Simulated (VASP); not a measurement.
# PaSb (F-43m) in VASP: further runs

Runs on PaSb. Level: PBE+U. Tasks: single point.

Everything below comes from runs of VASP 6.6.1. Logs are shortened: lines on timing, memory, paths and dates and some standing lists are left out, and cuts for length are marked.

**1. The cell of the first run**

It takes space group F-43m (No. 216, cubic). The conventional cell has a = 7.236 Å, b = 7.236 Å, c = 7.236 Å, α = 90.00°, β = 90.00°, γ = 90.00°. Pa (site symmetry -43m) has 4 Sb at 3.13 Å within 4.1 Å. Sb (site symmetry -43m) has 4 Pa at 3.13 Å within 4.1 Å.

**2. Single point, PBE+U, collinear spin**

The input, INCAR:

```
  ALGO = Fast
  EDIFF = 1E-6
  ENCUT = 520
  GGA = PE
  ISIF = 2
  ISMEAR = 0
  ISPIN = 2
  LASPH = T
  LCHARG = T
  LDAU = T
  LDAUJ = 0 0
  LDAUL = 3 -1
  LDAUPRINT = 1
  LDAUTYPE = 2
  LDAUU = 3 0
  LELF = T
  LMAXMIX = 6
  LORBIT = 11
  LREAL = F
  LVHAR = T
  LWAVE = F
  MAGMOM = 1.92 0
  NBANDS = 20
  NELM = 150
  PREC = Accurate
  SIGMA = 0.05
```

The input, KPOINTS:

```
k-points
0
Gamma
  8 8 8
```

The input, POSCAR:

```
PaSb
1.0
    0.0000000000      3.6181989661      3.6181989661
    3.6181989661      0.0000000000      3.6181989661
    3.6181989661      3.6181989661      0.0000000000
Pa Sb
1 1
Direct
    0.0000000000      0.0000000000      0.0000000000
    0.2500000000      0.2500000000      0.2500000000
```

Potentials or basis: VASP PAW PBE potentials, release 64 (Pa, Sb).

Started as:

```sh
$ cat potpaw_PBE.64/Pa/POTCAR potpaw_PBE.64/Sb/POTCAR > POTCAR
$ mpirun -np 1 vasp_std > vasp.out
```

OUTCAR:

```text
EDIFF = 1E-6
   ENCUT = 520
   GGA = PE
   ISIF = 2
   ISMEAR = 0
   ISPIN = 2
   LASPH = T
   LORBIT = 11
   LREAL = F
   NELM = 150
   PREC = Accurate

 ion  position               nearest neighbor table
   1  0.000  0.000  0.000-   2 3.13   2 3.13   2 3.13   2 3.13
   2  0.250  0.250  0.250-   1 3.13   1 3.13   1 3.13   1 3.13

  LATTYP: Found a face centered cubic cell.
 ALAT       =     7.2363979322

  Lattice vectors:

 A1 = (   0.0000000000,   3.6181989661,   3.6181989661)
 A2 = (   3.6181989661,   0.0000000000,   3.6181989661)
 A3 = (   3.6181989661,   3.6181989661,   0.0000000000)

Analysis of symmetry for initial positions (statically):
=====================================================================
 Subroutine PRICEL returns:
 Original cell was already a primitive cell.

 Routine SETGRP: Setting up the symmetry group for a
 face centered cubic supercell.

 Subroutine GETGRP returns: Found 24 space group operations
 (whereof 24 operations were pure point group operations)
 out of a pool of 48 trial point group operations.

The static configuration has the point symmetry T_d .

Analysis of symmetry for dynamics (positions and initial velocities):
=====================================================================
 Subroutine PRICEL returns:
 Original cell was already a primitive cell.

 Routine SETGRP: Setting up the symmetry group for a
 face centered cubic supercell.

 Subroutine GETGRP returns: Found 24 space group operations
 (whereof 24 operations were pure point group operations)
 out of a pool of 48 trial point group operations.

The dynamic configuration has the point symmetry T_d .

Analysis of structural, dynamic, and magnetic symmetry:
=====================================================================
 Subroutine PRICEL returns:
 Original cell was already a primitive cell.

 Routine SETGRP: Setting up the symmetry group for a
 face centered cubic supercell.

 Subroutine GETGRP returns: Found 24 space group operations
 (whereof 24 operations were pure point group operations)
 out of a pool of 48 trial point group operations.

The overall configuration has the point symmetry T_d .

 Subroutine INISYM returns: Found 24 space group operations
 (whereof 24 operations are pure point group operations),
 and found     1 'primitive' translations

----------------------------------------------------------------------------------------

                                     Primitive cell

  volume of cell :      94.7343

  direct lattice vectors                    reciprocal lattice vectors
     0.000000000  3.618198966  3.618198966    -0.138190300  0.138190300  0.138190300
     3.618198966  0.000000000  3.618198966     0.138190300 -0.138190300  0.138190300
     3.618198966  3.618198966  0.000000000     0.138190300  0.138190300 -0.138190300

  length of vectors
[... 114 lines left out ...]
   IVDW    =     0    specifies the selected vdW correction
   LEPSILON=     F    determine dielectric tensor
   LRPA    =     F    only Hartree local field effects (RPA)
 spin polarized calculation
 RMM-DIIS sequential band-by-band and
 Gauss-broadening in eV      SIGMA  =   0.05
  energy-cutoff  :      520.00
  volume of cell :       94.73
 maximum number of plane-waves:      2637
 NGX is ok and might be reduce to    40
   NGX = 19   NGY = 19   NGZ = 19

atom =   1  type =  1  l = 3

 onsite density matrix

spin component  1

  0.0258  0.0000 -0.0003  0.0000 -0.0000  0.0000  0.0000
  0.0000  0.9458 -0.0000  0.0000  0.0000 -0.0000  0.0000
 -0.0003 -0.0000  0.0260 -0.0000 -0.0000  0.0000  0.0000
  0.0000  0.0000 -0.0000  0.0256  0.0000 -0.0000  0.0000
 -0.0000  0.0000 -0.0000  0.0000  0.0260  0.0000  0.0003
  0.0000 -0.0000  0.0000 -0.0000  0.0000  0.0263 -0.0000
  0.0000  0.0000  0.0000  0.0000  0.0003 -0.0000  0.0258

spin component  2

  0.0131 -0.0000 -0.0001  0.0000  0.0000  0.0000  0.0000
 -0.0000  0.0119  0.0000  0.0000  0.0000  0.0000  0.0000
 -0.0001  0.0000  0.0132  0.0000 -0.0000 -0.0000  0.0000
  0.0000  0.0000  0.0000  0.0130  0.0000 -0.0000 -0.0000
  0.0000  0.0000 -0.0000  0.0000  0.0132  0.0000  0.0001
  0.0000  0.0000 -0.0000 -0.0000  0.0000  0.0132  0.0000
  0.0000  0.0000  0.0000 -0.0000  0.0001  0.0000  0.0131

 occupancies and eigenvectors

  o =  0.0119  v =  0.0000  0.0000  0.0000  0.0000  0.0000  0.0000  0.0000  0.0000  1.0000  0.0000  0.0000 -0.0000 -0.0000 -0.0000      0.0000  0.0000  0.0000  0.0000  0.0000  0.0000  0.0000  0.0000  0.0000  0.0000  0.0000  0.0000  0.0000  0.0000
  o =  0.0130  v =  0.0000  0.0000  0.0000  0.0000  0.0000  0.0000  0.0000  0.0001  0.0000  0.0001 -1.0000 -0.0042  0.0000  0.0054      0.0000  0.0000  0.0000  0.0000  0.0000  0.0000  0.0000  0.0000  0.0000  0.0000  0.0000  0.0000  0.0000  0.0000
  o =  0.0130  v =  0.0000  0.0000  0.0000  0.0000  0.0000  0.0000  0.0000 -0.6336  0.0000 -0.4908  0.0039 -0.3662 -0.0000  0.4728      0.0000  0.0000  0.0000  0.0000  0.0000  0.0000  0.0000  0.0000  0.0000  0.0000  0.0000  0.0000  0.0000  0.0000
  o =  0.0130  v =  0.0000  0.0000  0.0000  0.0000  0.0000  0.0000  0.0000 -0.4728  0.0000 -0.3662 -0.0055  0.4908 -0.0000 -0.6336      0.0000  0.0000  0.0000  0.0000  0.0000  0.0000  0.0000  0.0000  0.0000  0.0000  0.0000  0.0000  0.0000  0.0000
  o =  0.0132  v =  0.0000  0.0000  0.0000  0.0000  0.0000  0.0000  0.0000  0.0027  0.0000 -0.0035  0.0000  0.7906 -0.0005  0.6124      0.0000  0.0000  0.0000  0.0000  0.0000  0.0000  0.0000  0.0000  0.0000  0.0000  0.0000  0.0000  0.0000  0.0000
  o =  0.0132  v =  0.0000  0.0000  0.0000  0.0000  0.0000  0.0000  0.0000 -0.6124 -0.0000  0.7906  0.0000  0.0035  0.0030  0.0027      0.0000  0.0000  0.0000  0.0000  0.0000  0.0000  0.0000  0.0000  0.0000  0.0000  0.0000  0.0000  0.0000  0.0000
  o =  0.0132  v =  0.0000  0.0000  0.0000  0.0000  0.0000  0.0000  0.0000 -0.0018 -0.0000  0.0024 -0.0000 -0.0004 -1.0000 -0.0003      0.0000  0.0000  0.0000  0.0000  0.0000  0.0000  0.0000  0.0000  0.0000  0.0000  0.0000  0.0000  0.0000  0.0000
  o =  0.0256  v = -0.0005  0.0000 -0.0003  0.9963 -0.0523 -0.0000  0.0675  0.0000  0.0000  0.0000  0.0000  0.0000  0.0000  0.0000      0.0000  0.0000  0.0000  0.0000  0.0000  0.0000  0.0000  0.0000  0.0000  0.0000  0.0000  0.0000  0.0000  0.0000
  o =  0.0256  v = -0.0100 -0.0000 -0.0077 -0.0854 -0.6101  0.0000  0.7876  0.0000  0.0000  0.0000  0.0000  0.0000  0.0000  0.0000      0.0000  0.0000  0.0000  0.0000  0.0000  0.0000  0.0000  0.0000  0.0000  0.0000  0.0000  0.0000  0.0000  0.0000
  o =  0.0256  v =  0.7905  0.0000  0.6123 -0.0005 -0.0077 -0.0000  0.0100  0.0000  0.0000  0.0000  0.0000  0.0000  0.0000  0.0000      0.0000  0.0000  0.0000  0.0000  0.0000  0.0000  0.0000  0.0000  0.0000  0.0000  0.0000  0.0000  0.0000  0.0000
  o =  0.0263  v =  0.0000 -0.0000 -0.0000 -0.0000 -0.0059 -1.0000 -0.0046  0.0000  0.0000  0.0000  0.0000  0.0000  0.0000  0.0000      0.0000  0.0000  0.0000  0.0000  0.0000  0.0000  0.0000  0.0000  0.0000  0.0000  0.0000  0.0000  0.0000  0.0000
  o =  0.0263  v = -0.0071 -0.0000  0.0091  0.0000 -0.7905  0.0075 -0.6123  0.0000  0.0000  0.0000  0.0000  0.0000  0.0000  0.0000      0.0000  0.0000  0.0000  0.0000  0.0000  0.0000  0.0000  0.0000  0.0000  0.0000  0.0000  0.0000  0.0000  0.0000
  o =  0.0263  v = -0.6123  0.0000  0.7905 -0.0000  0.0091 -0.0001  0.0071  0.0000  0.0000  0.0000  0.0000  0.0000  0.0000  0.0000      0.0000  0.0000  0.0000  0.0000  0.0000  0.0000  0.0000  0.0000  0.0000  0.0000  0.0000  0.0000  0.0000  0.0000
  o =  0.9458  v =  0.0000  1.0000 -0.0000 -0.0000 -0.0000 -0.0000 -0.0000  0.0000  0.0000  0.0000  0.0000  0.0000  0.0000  0.0000      0.0000  0.0000  0.0000  0.0000  0.0000  0.0000  0.0000  0.0000  0.0000  0.0000  0.0000  0.0000  0.0000  0.0000

 number of electron      17.9999999 magnetization       1.4035623

 Free energy of the ion-electron system (eV)
  ---------------------------------------------------
  ext. energy  EPLUGINS =         0.00000000
  ---------------------------------------------------
  free energy    TOTEN  =       -11.56056879 eV

  energy without entropy =      -11.55732512  energy(sigma->0) =      -11.55894696

 E-fermi :   4.8788     XC(G=0):  -8.2226

 val. band max:        4.8639091554   @ k =   0.5000   0.3750   0.1250
 cond. band min:       4.8813997096   @ k =   0.3750   0.1250   0.0000
 fundamental gap:      0.0174905542
 Fermi energy:         4.8788323971

 spin component 1

 k-point     1 :       0.0000    0.0000    0.0000
  band No.  band energies     occupation
      1     -39.2327      1.00000
      2     -15.4309      1.00000
      3     -15.4309      1.00000
      4     -15.4308      1.00000
      5      -4.7481      1.00000
      6       2.1267      1.00000
[... 1097 lines left out ...]
     19       7.8902      0.00000
     20       8.2300      0.00000

 [... further k-points ...]

------------------------ aborting loop because EDIFF is reached ----------------------------------------

  FORCE on cell =-STRESS in cart. coord.  units (eV):
  Direction    XX          YY          ZZ          XY          YZ          ZX
  --------------------------------------------------------------------------------------
  -------------------------------------------------------------------------------------
  Total       -2.3224064     -2.3224064     -2.3224064      0.0000000      0.0000000      0.0000000
  in kB      -39.2772857    -39.2772857    -39.2772857      0.0000000      0.0000000      0.0000000
  external PRESSURE =     -39.2772857 kB  Pullay stress =       0.0000000 kB

 VOLUME and BASIS-vectors are now :
 -----------------------------------------------------------------------------
  energy-cutoff  :      520.00
  volume of cell :       94.73
      direct lattice vectors                 reciprocal lattice vectors
     0.000000000  3.618198966  3.618198966    -0.138190300  0.138190300  0.138190300
     3.618198966  0.000000000  3.618198966     0.138190300 -0.138190300  0.138190300
     3.618198966  3.618198966  0.000000000     0.138190300  0.138190300 -0.138190300

 POSITION                                       TOTAL-FORCE (eV/Angst)
 -----------------------------------------------------------------------------------
      0.00000      0.00000      0.00000        -0.000000     -0.000000     -0.000000
      1.80910      1.80910      1.80910         0.000000      0.000000      0.000000
 -----------------------------------------------------------------------------------
    total drift:                               -0.000000     -0.000000     -0.000000

  FREE ENERGIE OF THE ION-ELECTRON SYSTEM (eV)
  ---------------------------------------------------
  free  energy   TOTEN  =       -11.5605687874 eV

  energy  without entropy=      -11.5573251242  energy(sigma->0) =      -11.55894696

 total charge

# of ion       s       p       d       f       tot
--------------------------------------------------
    1        2.156   5.818   1.081   1.186  10.241
    2        1.117   1.394   0.019   0.000   2.530
--------------------------------------------------
tot          3.272   7.212   1.100   1.186  12.771

 magnetization (x)

# of ion       s       p       d       f       tot
--------------------------------------------------
    1        0.026   0.019   0.164   1.007   1.216
    2       -0.005  -0.036   0.005   0.000  -0.035
--------------------------------------------------
tot          0.021  -0.017   0.169   1.007   1.180
```

It took 2.7 min on 1 thread of Intel Xeon Platinum 8488C (Sapphire Rapids), shared host; peak memory 0.36 GiB.

Results:

* Free energy: -11.5606 eV
* Pressure: -3.9 GPa
* Net moment: 1.40 μB per cell
* Site moments: Pa +1.22; Sb -0.04 μB
* Valence electrons inside the program's atomic spheres: Pa 10.24; Sb 2.53

Levels at points of the mesh, in eV from the Fermi level:
Spin up:
| k point | band 7 | band 8 | band 9 | band 10 | band 11 | band 12 | band 13 | band 14 |
| --- | --- | --- | --- | --- | --- | --- | --- | --- |
| (0.00, 0.00, 0.00) | -2.75 | -2.75 | -2.73 | 0.27 | 0.27 | 0.27 | 0.61 | 0.61 |
| (0.50, 0.00, 0.00) | -2.50 | -2.41 | -2.41 | 0.10 | 0.31 | 0.32 | 0.43 | 0.43 |
| (0.50, 0.50, 0.00) | -2.48 | -1.73 | -1.73 | -0.54 | 0.32 | 0.32 | 0.44 | 0.44 |
Spin down:
```
           k point  band 6  band 7  band 8  band 9  band 10  band 11
(0.00, 0.00, 0.00)   -2.59   -2.59   -2.59    0.16     0.76     0.76
(0.50, 0.00, 0.00)   -3.01   -2.28   -2.28    0.64     0.71     0.71
(0.50, 0.50, 0.00)   -3.58   -1.64   -1.64   -0.06     0.59     0.85
```

Eigenvalues of the final occupation matrices:
```tsv
site	spin	trace	eigenvalues
site 1 f	1	1.10	0.03 0.03 0.03 0.03 0.03 0.03 0.95
site 1 f	2	0.09	0.01 0.01 0.01 0.01 0.01 0.01 0.01
```

Caveat: the cell stands under tension; spin-orbit coupling is left out, which moves the levels of the heavy elements; the U is typed as a test and isn't derived for this compound.

**3. Single point, PBE+U, collinear spin**

This run uses another cell than the first one, of 48.76 Å³/atom.

The input, INCAR:

```
SYSTEM = PaSb
  PREC = Accurate
  ENCUT = 520
  EDIFF = 1E-6
  ISMEAR = 0
  SIGMA = 0.05
  LREAL = .FALSE.
  LASPH = .TRUE.
  NELM = 150
  ALGO = Fast
  ISIF = 2
  LWAVE = .FALSE.
  LCHARG = .FALSE.
  ISPIN = 2
  MAGMOM = 2 0
  LORBIT = 11
  LMAXMIX = 6
  LDAU = .TRUE.
  LDAUTYPE = 2
  LDAUL = 3 -1
  LDAUU = 3 0
  LDAUJ = 0 0
  LDAUPRINT = 1
  GGA = PE
  NBANDS = 20
```

The input, KPOINTS:

```
regular mesh
0
G
  4 4 4
  0 0 0
```

The input, POSCAR:

```
PaSb
1.0
    0.0000000000      3.6533854872      3.6533854872
    3.6533854872      0.0000000000      3.6533854872
    3.6533854872      3.6533854872      0.0000000000
Pa Sb
1 1
Direct
    0.0000000000      0.0000000000      0.0000000000
    0.2500000000      0.2500000000      0.2500000000
```

Potentials or basis: VASP PAW PBE potentials, release 64 (Pa, Sb).

Started as:

```sh
$ cat potpaw_PBE.64/Pa/POTCAR potpaw_PBE.64/Sb/POTCAR > POTCAR
$ mpirun -np 1 vasp_std > vasp.out
```

Run time: 56 s. Hardware: 1 thread of Intel Xeon Platinum 8488C (Sapphire Rapids), shared host; peak memory 0.29 GiB.

Results (log left out):

```
Free energy                                           : -11.4668 eV
Pressure                                              : -4.7 GPa
Net moment                                            : 1.31 μB per cell
Site moments                                          : Pa +1.18; Sb -0.03 μB
Valence electrons inside the program's atomic spheres : Pa 10.21; Sb 2.52
```

Levels at points of the mesh, in eV from the Fermi level:
Spin up:
```
           k point  band 5  band 6  band 7  band 8  band 9  band 10  band 11  band 12  band 13  band 14
(0.00, 0.00, 0.00)   -9.62   -2.82   -2.76   -2.76   -2.76     0.16     0.16     0.16     0.54     0.54
(0.50, 0.00, 0.00)   -9.09   -3.35   -2.60   -2.43   -2.43     0.00     0.22     0.22     0.34     0.34
(0.50, 0.50, 0.00)   -8.90   -3.85   -2.58   -1.79   -1.79    -0.57     0.21     0.21     0.32     0.37
```
Spin down:
```tsv
k point	band 5	band 6	band 7	band 8	band 9	band 10	band 11	band 12
(0.00, 0.00, 0.00)	-9.59	-2.61	-2.61	-2.61	0.03	0.63	0.63	0.78
(0.50, 0.00, 0.00)	-9.09	-3.07	-2.32	-2.32	0.55	0.60	0.60	0.79
(0.50, 0.50, 0.00)	-8.91	-3.60	-1.72	-1.72	-0.15	0.46	0.75	0.77
```

Eigenvalues of the final occupation matrices:
```csv
site,spin,trace,eigenvalues
site 1 f,1,1.11,0.02 0.02 0.02 0.03 0.03 0.03 0.95
site 1 f,2,0.09,0.01 0.01 0.01 0.01 0.01 0.01 0.01
```

Caveat: the k points lie up to 0.37 Å⁻¹ apart; spin-orbit coupling is left out, which moves the levels of the heavy elements; the U is typed as a test and isn't derived for this compound.

**4. Single point, PBE+U, collinear spin**

This run uses another cell than the first one, of 48.76 Å³/atom.

The input, INCAR:

```
SYSTEM = PaSb
PREC = Accurate
ENCUT = 520
EDIFF = 1E-7
ISMEAR = 0
SIGMA = 0.05
LREAL = .FALSE.
LASPH = .TRUE.
NELM = 150
ALGO = Normal
ISIF = 2
LWAVE = .FALSE.
LCHARG = .FALSE.
ISPIN = 2
MAGMOM = 2 0
LORBIT = 11
LMAXMIX = 6
LDAU = .TRUE.
LDAUTYPE = 2
LDAUL = 3 -1
LDAUU = 3 0
LDAUJ = 0 0
LDAUPRINT = 1
GGA = PE
NBANDS = 20
```

The input, KPOINTS:

```
Automatic mesh
0
G
  3 3 3
  0 0 0
```

POSCAR is that of step 3.

Potentials or basis: VASP PAW PBE potentials, release 64 (Pa, Sb).

Started as:

```sh
$ cat potpaw_PBE.64/Pa/POTCAR potpaw_PBE.64/Sb/POTCAR > POTCAR
$ mpirun -np 1 vasp_std > vasp.out
```

OUTCAR:

```text
SYSTEM = PaSb
   PREC = Accurate
   ENCUT = 520
   EDIFF = 1E-7
   ISMEAR = 0
   LREAL = .FALSE.
   LASPH = .TRUE.
   NELM = 150
   ISIF = 2
   ISPIN = 2
   LORBIT = 11
   GGA = PE

 ion  position               nearest neighbor table
   1  0.000  0.000  0.000-   2 3.16   2 3.16   2 3.16   2 3.16
   2  0.250  0.250  0.250-   1 3.16   1 3.16   1 3.16   1 3.16

  LATTYP: Found a face centered cubic cell.
 ALAT       =     7.3067709744
[... 424 lines left out ...]
  external PRESSURE =     -50.7109067 kB  Pullay stress =       0.0000000 kB

 VOLUME and BASIS-vectors are now :
 -----------------------------------------------------------------------------
  energy-cutoff  :      520.00
  volume of cell :       97.53
      direct lattice vectors                 reciprocal lattice vectors
     0.000000000  3.653385487  3.653385487    -0.136859360  0.136859360  0.136859360
     3.653385487  0.000000000  3.653385487     0.136859360 -0.136859360  0.136859360
     3.653385487  3.653385487  0.000000000     0.136859360  0.136859360 -0.136859360

 POSITION                                       TOTAL-FORCE (eV/Angst)
 -----------------------------------------------------------------------------------
      0.00000      0.00000      0.00000         0.000000      0.000000      0.000000
      1.82669      1.82669      1.82669        -0.000000     -0.000000     -0.000000
 -----------------------------------------------------------------------------------
    total drift:                               -0.000000     -0.000000     -0.000000

  FREE ENERGIE OF THE ION-ELECTRON SYSTEM (eV)
  ---------------------------------------------------
  free  energy   TOTEN  =       -11.5990424703 eV

  energy  without entropy=      -11.5940244010  energy(sigma->0) =      -11.59653344

 total charge

# of ion       s       p       d       f       tot
--------------------------------------------------
    1        2.161   5.808   1.103   1.146  10.217
    2        1.115   1.374   0.019   0.000   2.508
--------------------------------------------------
tot          3.276   7.182   1.122   1.146  12.726

 magnetization (x)

# of ion       s       p       d       f       tot
--------------------------------------------------
    1        0.026   0.018   0.158   0.960   1.161
    2       -0.005  -0.036   0.004   0.000  -0.036
--------------------------------------------------
tot          0.021  -0.018   0.162   0.960   1.125
```

Wall time 30 s (1 thread of Intel Xeon Platinum 8488C (Sapphire Rapids), shared host); peak memory 0.29 GiB.

What came out:

```
Free energy                                           : -11.5990 eV
Pressure                                              : -5.1 GPa
Net moment                                            : 1.33 μB per cell
Site moments                                          : Pa +1.16; Sb -0.04 μB
Valence electrons inside the program's atomic spheres : Pa 10.22; Sb 2.51
```

Eigenvalues of the final occupation matrices:
| site | spin | trace | eigenvalues |
| --- | --- | --- | --- |
| site 1 f | 1 | 1.06 | 0.02 0.02 0.02 0.02 0.02 0.02 0.95 |
| site 1 f | 2 | 0.09 | 0.01 0.01 0.01 0.01 0.01 0.01 0.01 |

Caveat: the k points lie up to 0.50 Å⁻¹ apart; spin-orbit coupling is left out, which moves the levels of the heavy elements; the U is typed as a test and isn't derived for this compound.

**5. Summary**

```csv
cell,k mesh,gap on the mesh (eV),pressure (GPa),moment (μB)
"a = 5.117 Å, angles 60.0°, 2 atoms",8 × 8 × 8,none,-3.9,1.40
"a = 5.167 Å, angles 60.0°, 2 atoms",4 × 4 × 4,none,-4.7,1.31
"a = 5.167 Å, angles 60.0°, 2 atoms",3 × 3 × 3,none,-5.1,1.33
```

Alike in all rows: task single point; level PBE+U; potentials or basis VASP PAW PBE potentials, release 64 (Pa, Sb); spin collinear; Pa f U = 3.0 eV; cutoff (eV) 520; smearing gaussian 0.05 eV.

Caveats: some runs use coarse meshes; spin-orbit coupling is left out, which moves the levels of the heavy elements; the U is typed as a test and isn't derived for this compound; the cell stands under tension (at least some runs).

Total energies depend on the potentials used, so only differences within one code and one set of settings carry meaning.

The gap in the log of VASP goes by the Fermi energy; the results here count the filled bands.